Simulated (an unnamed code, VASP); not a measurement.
## Zn2CdTe3 in VASP and in the unnamed code

```
Zn Cd Te
1.0
     6.14811    0.00000    0.00000
    -3.07405    5.32442    0.00000
     0.00000    0.00000    5.11340
Zn Cd Te
2 1 3
Direct
  0.33333 0.66667 0.00000
  0.66667 0.33333 0.00000
  0.00000 0.00000 0.00000
  0.50000 0.00000 0.50000
  0.00000 0.50000 0.50000
  0.50000 0.50000 0.50000
```

Change from the starting cell: species swapped into the HoCo3Ni2 type (P6/mmm, No. 191).

Alike in both runs: task relaxation of cell and atoms; functional PBE; k mesh 6 × 6 × 8; occupations gaussian, width 0.1 eV; no spin polarisation.

```csv
,VASP,unnamed code
version,VASP 6.6.1,unnamed code
potentials or method,"VASP PAW PBE potentials, release 64 (Zn, Cd, Te)","scalar-relativistic, plane waves, PAW"
plane-wave cutoff (eV),600,420
valence electrons in the cell,54,92
```

The unnamed code gave:

```
gap on the k mesh at the Fermi level, each at its own relaxed structure (eV)  : none
relaxed volume (Å³/atom)                                                      : 29.16
relaxed length of the cell vector where the two differ most in proportion (Å) : 3.912
```

What did VASP give for the same quantities?

gap on the k mesh at the Fermi level, each at its own relaxed structure (eV): none; relaxed volume (Å³/atom): 29.18; relaxed length of the cell vector where the two differ most in proportion (Å): 3.920.

A gap of «none» marks a metal or a gap that the smearing closes. VASP's potentials hold 54 valence electrons a cell and the unnamed code's 92, so a difference there can come from the potentials and not from the codes.

Neither program's run includes spin-orbit coupling.

Time and hardware:

|  | VASP | unnamed code |
| --- | --- | --- |
| wall time | not given | 262 s |
| run on | 1 core | 1 thread |
| processor | AMD EPYC 9R45 (Zen 5) | Intel Xeon Platinum 8488C (Sapphire Rapids) |
| launch command | `mpirun -np 1 vasp_std > vasp.out` | `dft run input.yaml --threads 1 --pin off --max-ram 2560MiB --backend cpu --events-out ev --progress --plain --runs-dir out` |

Each run was timed once on a shared host, so it is rough. The unnamed code's time covers its whole relaxation, of 15 steps. The unnamed code was a development build. These times show the scale of the cost.
